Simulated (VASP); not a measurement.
CoO: single point with PBE+U

Crystal: CoO.

```xyz
2
Lattice="2.8563 0.0000 0.0000 -1.4281 2.4736 0.0000 0.0000 0.0000 2.7876" Properties=species:S:1:pos:R:3 pbc="T T T"
Co    0.0000    0.0000    0.0000
O     1.4281    0.8245    1.3938
```

```json
{
 "Program": "VASP 6.6.1",
 "Task": "single point",
 "Functional": "PBE",
 "Potentials or basis": "VASP PAW PBE potentials, release 64 (Co, O)",
 "Cutoff": "600 eV",
 "k mesh": "8 × 8 × 7",
 "Occupations": "gaussian, width 0.05 eV",
 "Spin": "collinear spin, ferromagnetic start",
 "Starting moments": "[2.92, 0.18] μB",
 "Hubbard terms": "Co d U = 7.0 eV, J = 0.7 eV",
 "Dipole correction": "no",
 "LDAUTYPE": "1",
 "Hund's J": "0.7",
 "Further INCAR settings": "ALGO = Normal; EDIFF = 1e-06; NBANDS = 18"
}
```

```yaml
Pressure: -5.5 GPa
Band_gap_on_the_k_mesh: zero (filled and empty bands overlap)
Net_moment: 3.00 μB per cell
Site_moments: Co +2.79; O +0.23 μB
Valence_electrons_inside_the_program's_atomic_spheres: Co 7.80; O 4.98
```

Stress tensor (GPa, compression positive):
```
 -1.88   0.00   0.00
  0.00  -1.88   0.00
  0.00   0.00 -12.78
```

Levels at points of the mesh, in eV from the Fermi level:
Spin up:
```
           k point  band 5  band 6  band 7  band 8  band 9  band 10  band 11  band 12  band 13  band 14
(0.00, 0.00, 0.00)   -6.29   -5.91   -2.65   -1.07   -1.07     1.02    13.79    16.18    16.18    18.52
(0.50, 0.00, 0.00)   -6.20   -5.32   -3.74   -2.57   -1.01     5.77     8.89    13.85    16.95    17.09
```
Spin down:
| k point | band 4 | band 5 | band 6 | band 7 | band 8 | band 9 |
| --- | --- | --- | --- | --- | --- | --- |
| (0.00, 0.00, 0.00) | -2.94 | -2.24 | 1.03 | 1.03 | 1.50 | 3.80 |
| (0.50, 0.00, 0.00) | -2.40 | -2.34 | -0.44 | 0.37 | 3.59 | 4.45 |

Eigenvalues of the final occupation matrices:
```csv
site,spin,trace,eigenvalues
site 1 d,1,4.96,0.97 0.98 0.98 1.01 1.01
site 1 d,2,2.19,0.08 0.08 0.53 0.53 0.97
```

It took 26 s on 1 thread of Intel Xeon 8481C, on a shared host, peak memory 0.16 GiB.

Caveat: the stress differs along the axes, from -13 to -2 GPa; a cell with one magnetic atom can't hold antiferromagnetic order, which such compounds often take. The state reached can hang on the start; a lower one may exist.
